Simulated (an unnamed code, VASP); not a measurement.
RbCl: VASP beside the unnamed code

INCAR

```
ALGO = Normal
EDIFF = 1E-6
ENCUT = 500
GGA = CA
GGA_COMPAT = False
ISIF = 2
ISMEAR = 0
LASPH = True
LCHARG = False
LREAL = False
LWAVE = False
NBANDS = 15
NELM = 120
PREC = Accurate
SIGMA = 0.05
```

KPOINTS

```
k-points
0
Gamma
  8 8 8
```

File POSCAR:

```
RbCl
1.0
    0.0000000000      3.1885412233      3.1885412233
    3.1885412233      0.0000000000      3.1885412233
    3.1885412233      3.1885412233      0.0000000000
Rb Cl
1 1
Direct
    0.0000000000      0.0000000000      0.0000000000
    0.5000000000      0.5000000000      0.5000000000
```

Input for the unnamed code:

```yaml
crystal:
  lattice:
    - [0.0, 3.1885412233, 3.1885412233]
    - [3.1885412233, 0.0, 3.1885412233]
    - [3.1885412233, 3.1885412233, 0.0]
  atoms:
    - { symbol: Rb, position: [0.0, 0.0, 0.0] }
    - { symbol: Cl, position: [0.5, 0.5, 0.5] }
basis:
  ecutwfc: 420
kpoints:
  mp_grid: { grid: [8, 8, 8] }
hamiltonian:
  xc: lda
scf:
  occupations: { method: gaussian, width: 0.05 }
output:
  forces: true
  stress: true
  eigenvalues: true
  write_density: true
  write_potential: true
  elf: true
  volumetric_format: npy
```

Alike in both runs: task single point; functional LDA; k mesh 8 × 8 × 8; occupations gaussian, width 0.05 eV; no spin polarisation.

|  | VASP | unnamed code |
| --- | --- | --- |
| version | VASP 6.6.1 | unnamed code |
| potentials or method | VASP PAW LDA potentials, release 64 (Rb_sv, Cl) | scalar-relativistic, plane waves, PAW |
| plane-wave cutoff (eV) | 500 | 420 |
| valence electrons in the cell | 16 | 16 |

VASP gave:

| Quantity | Value |
| --- | --- |
| gap on the k mesh at the Fermi level (eV) | 4.86 |
| least direct gap on the mesh (eV) | 4.86 |
| pressure (GPa) | 0.0 |

Estimate the unnamed code's values.

gap on the k mesh at the Fermi level (eV): 4.85; least direct gap on the mesh (eV): 4.85; pressure (GPa): 0.0.

LDA's correlation is that of Perdew and Zunger in VASP and of Perdew and Wang (1992) in the unnamed code.

How long it took:

|  | VASP | unnamed code |
| --- | --- | --- |
| wall time | not given | 1.9 s |
| run on | 1 core | 1 thread |
| processor | Intel Xeon 8259CL | AMD EPYC 7R43 (Zen 3) |
| launch command | `mpirun -np 1 vasp_std > vasp.out` | `dft run input.yaml --threads 1 --pin off --max-ram 2048MiB --backend cpu --events-out ev --progress --plain --runs-dir out` |

Each time is that of a single run on a shared host, so it is rough. A time includes anything else that the run computed. The unnamed code was a development build. These times show the scale of the cost.
